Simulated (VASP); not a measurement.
Here is a VASP 6.6.1 calculation.

Contents of INCAR:

```
SYSTEM = GaSb
PREC     = Accurate       ! precision mode
ENCUT    = 500            ! plane-wave cutoff, eV
EDIFF    = 1E-6           ! SCF threshold, eV
ISMEAR   = -1             ! smearing method
SIGMA    = 0.1            ! smearing width, eV
LREAL    = .False.        ! projectors in reciprocal space
LASPH    = .True.         ! aspherical terms in the spheres
NELM     = 120            ! most SCF steps
ALGO     = Normal         ! electronic algorithm
ISIF     = 2              ! what is computed and relaxed
LWAVE    = .False.        ! write WAVECAR
LCHARG   = .False.        ! write CHGCAR
GGA      = PE             ! functional
NBANDS   = 16             ! bands
GGA_COMPAT= .False.
```

Contents of KPOINTS:

```
Automatic mesh
0
Gamma
  6 6 6
  0 0 0
```

The input POSCAR:

```
GaSb
1.0
   -1.5559010000      2.6750030000      2.8933130000
    1.5559010000     -2.6750030000      2.8933130000
    1.5559010000      2.6750030000     -2.8933130000
Ga Sb
1 1
Direct
    0.0000000000      0.0000000000      0.0000000000
    0.5000000000      0.5000000000      0.0000000000
```

Potentials or basis: VASP PAW PBE potentials, release 64 (Ga_d, Sb).

The run is started by

```sh
$ cat potpaw_PBE.64/Ga_d/POTCAR potpaw_PBE.64/Sb/POTCAR > POTCAR
$ mpirun -np 1 vasp_std > vasp.out
```

Q: Estimate the pressure.

A: 0.1 GPa.

Q: Estimate the band gap on the k mesh.

A: Zero (bands 9 and 10 overlap by 4.40 eV).

Stress tensor (GPa, compression positive):
```
-1.73  0.00  0.00
 0.00  0.17  0.00
 0.00  0.00  1.97
```

Caveat: the k points lie up to 0.38 Å⁻¹ apart, too coarse for converged energies and pressures of a metal; spin-orbit coupling is left out, which moves the levels of the heavy elements.

The PBE single point behind this (2 atoms in its input) took 28 s of wall time on one MPI rank of Intel Xeon Platinum 8259CL (Skylake/Cascade Lake). The host was shared, so the time is rough.
